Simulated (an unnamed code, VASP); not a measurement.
**CdSe: VASP beside the unnamed code**

```
Cd Se
1.0
     0.00000    2.97403    3.04711
     2.97403    0.00000    3.04711
     2.97403    2.97403    0.00000
Cd Se
1 1
Direct
  0.00000 0.00000 0.00000
  0.25000 0.25000 0.25000
```

Change from the starting cell: strained cell.

Alike in both runs: task relaxation of the atoms; functional LDA; k mesh 8 × 8 × 8; occupations gaussian, width 0.02 eV; no spin polarisation.

|  | VASP | unnamed code |
| --- | --- | --- |
| version | VASP 6.6.1 | unnamed code |
| potentials or method | VASP PAW LDA potentials, release 64 (Cd, Se) | scalar-relativistic, plane waves, PAW |
| plane-wave cutoff (eV) | 450 | 420 |
| valence electrons in the cell | 18 | 36 |

VASP gave:

| Item | Value |
| --- | --- |
| gap on the k mesh at the Fermi level, each at its own relaxed structure (eV) | 0.42 |

Problem. Which values does the unnamed code return?

Solution. gap on the k mesh at the Fermi level, each at its own relaxed structure (eV): 0.39.

The unnamed code warns that its potentials were made for another functional, while VASP's fit it. LDA's correlation is that of Perdew and Zunger in VASP and of Perdew and Wang (1992) in the unnamed code. VASP's potentials hold 18 valence electrons a cell and the unnamed code's 36, so a difference there can come from the potentials and not from the codes. The unnamed code's warnings: stress scf threshold loose.

Noted on VASP's run: the relaxation stopped at its first step, so nothing moved.

Cost of the runs:

- unnamed code: 1.2 s of wall time on 4 threads of an AMD EPYC 9R45 (Zen 5), started by `dft run input.yaml --threads 4 --pin off --max-ram 10240MiB --backend cpu --events-out ev --progress --plain --runs-dir out`.

Each run was timed once on a host shared with other jobs, which can slow it. The unnamed code's time covers its whole relaxation. The unnamed code was a development build.
